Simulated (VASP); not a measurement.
Here is a VASP 6.6.1 calculation.

The input INCAR:

```
SYSTEM = Co
ALGO     = Normal         ! electronic algorithm
EDIFF    = 1E-6           ! SCF threshold, eV
ENCUT    = 690            ! plane-wave cutoff, eV
GGA      = CA             ! functional
GGA_COMPAT= .False.      
ISIF     = 2              ! what is computed and relaxed
ISMEAR   = -1             ! smearing method
ISPIN    = 2              ! spin polarisation
LASPH    = .True.         ! aspherical terms in the spheres
LCHARG   = .False.        ! write CHGCAR
LMAXMIX  = 4              ! l up to which the mixer works
LORBIT   = 11             ! projections on sites
LREAL    = .False.        ! projectors in reciprocal space
LWAVE    = .False.        ! write WAVECAR
MAGMOM   = 1.683          ! initial moments
NBANDS   = 18             ! bands
NELM     = 200            ! most SCF steps
PREC     = Accurate       ! precision mode
SIGMA    = 0.05           ! smearing width, eV
```

KPOINTS

```
k-points
0
Gamma
  18 18 18
  0 0 0
```

Contents of POSCAR:

```
Co
1.0
   -1.3665268818      1.3665268818      1.3665268818
    1.3665268818     -1.3665268818      1.3665268818
    1.3665268818      1.3665268818     -1.3665268818
Co
1
Direct
    0.0000000000      0.0000000000      0.0000000000
```

Potentials or basis: VASP PAW LDA potentials, release 64 (Co_sv).

Run with:

```bash
$ cat potpaw_LDA.64/Co_sv/POTCAR > POTCAR
$ mpirun -np 1 vasp_std > vasp.out
```

(1) Predict the net moment.

(2) Estimate the pressure.

(3) Predict the site moments.

## Answers

(1) 1.64 μB per cell.

(2) -1.1 GPa.

(3) Co +1.65 μB.

Timing: the LDA single point behind this needed 2.1 min of wall time on one MPI rank of Intel Xeon Platinum 8259CL (Skylake/Cascade Lake). The host was shared with other jobs.
